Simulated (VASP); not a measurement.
Here is a VASP 6.6.1 calculation.

The input INCAR:

```
PREC = Accurate
ENCUT = 600
EDIFF = 1E-7
ISMEAR = 0
SIGMA = 0.05
LREAL = F
LASPH = T
NELM = 100
ALGO = Normal
ISIF = 4
LWAVE = F
LCHARG = F
GGA = PE
IBRION = 2
NSW = 60
EDIFFG = -0.01
```

File KPOINTS:

```
Automatic mesh
0
Gamma
  6 6 10
```

POSCAR

```
CrO2
1.0
    4.5939327794      0.0000000000      0.0000000000
    0.0000000000      4.5939327794      0.0000000000
    0.0000000000      0.0000000000      2.7327730353
Cr O
2 4
Direct
    0.0000000000      0.0000000000      0.0000000000
    0.5000000000      0.5000000000      0.5000000000
    0.2937426942      0.2937426942      0.0000000000
    0.2062573058      0.7937426942      0.5000000000
    0.7062573058      0.7062573058      0.0000000000
    0.7937426942      0.2062573058      0.5000000000
```

Potentials or basis: VASP PAW PBE potentials, release 64 (Cr_pv, O).

Run with:

```console
$ cat potpaw_PBE.64/Cr_pv/POTCAR potpaw_PBE.64/O/POTCAR > POTCAR
$ mpirun -np 1 vasp_std > vasp.out
```

(1) Estimate the band gap on the k mesh.

Answers

(1) zero (bands 24 and 25 overlap by 0.76 eV).

Caveat: the run has no spin polarisation; semilocal functionals often make such compounds metallic where correlation or magnetic order opens a gap, which also shifts bond lengths.

Run time: the PBE cell relaxation behind this (6 atoms in its input) took 6.7 min on one MPI rank of Intel Xeon 6975P-C (Granite Rapids). The host was shared with other jobs, which can slow a run.
